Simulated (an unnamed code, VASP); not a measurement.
# Sr2TeS in VASP and in the unnamed code

```
S Te Sr
1.0
     2.26877    1.30988    7.47423
    -2.26877    1.30988    7.47423
     0.00000   -2.61975    7.47423
S Te Sr
1 1 2
Direct
  0.00000 0.00000 0.00000
  0.50000 0.50000 0.50000
  0.25778 0.25778 0.25778
  0.74222 0.74222 0.74222
```

Alike in both runs: task single point; functional r2SCAN; k mesh 6 × 6 × 6; no spin polarisation.

```csv
,VASP,unnamed code
version,VASP 6.6.1,unnamed code
potentials or method,"VASP PAW PBE potentials, release 64 (S, Te, Sr_sv)","plane waves, PAW"
plane-wave cutoff (eV),520,500
occupations,"gaussian, width 0.01 eV",fixed
valence electrons in the cell,32,42
```

```csv
,VASP,unnamed code,unnamed code less VASP
gap on the k mesh at the Fermi level (eV),2.12,2.14,+0.023
pressure (GPa),-1.1,-1.2,-0.09
rms of the force components (eV/Å),0.008,0.010,+0.0017
```

VASP's potentials were made for PBE, not for r2SCAN. Atom by atom the forces differ by 0.002 eV/Å (rms over components). VASP's potentials hold 32 valence electrons a cell and the unnamed code's 42, so a difference there can come from the potentials and not from the codes.

Neither program's run includes spin-orbit coupling.

Cost of the runs:

|  | VASP | unnamed code |
| --- | --- | --- |
| wall time | not given | 9.6 s |
| run on | 1 core | 2 threads |
| processor | Intel Xeon Platinum 8259CL (Skylake/Cascade Lake) | Arm Neoverse V1 |
| launch command | `mpirun -np 1 vasp_std > vasp.out` | `dft run input.yaml --threads 2 --pin off --max-ram 2764MiB --backend cpu --events-out ev --progress --plain --runs-dir out` |

Each time is that of a single run on a shared host, so it is rough. A time includes anything else that the run computed. The unnamed code was a development build. These times show the scale of the cost.
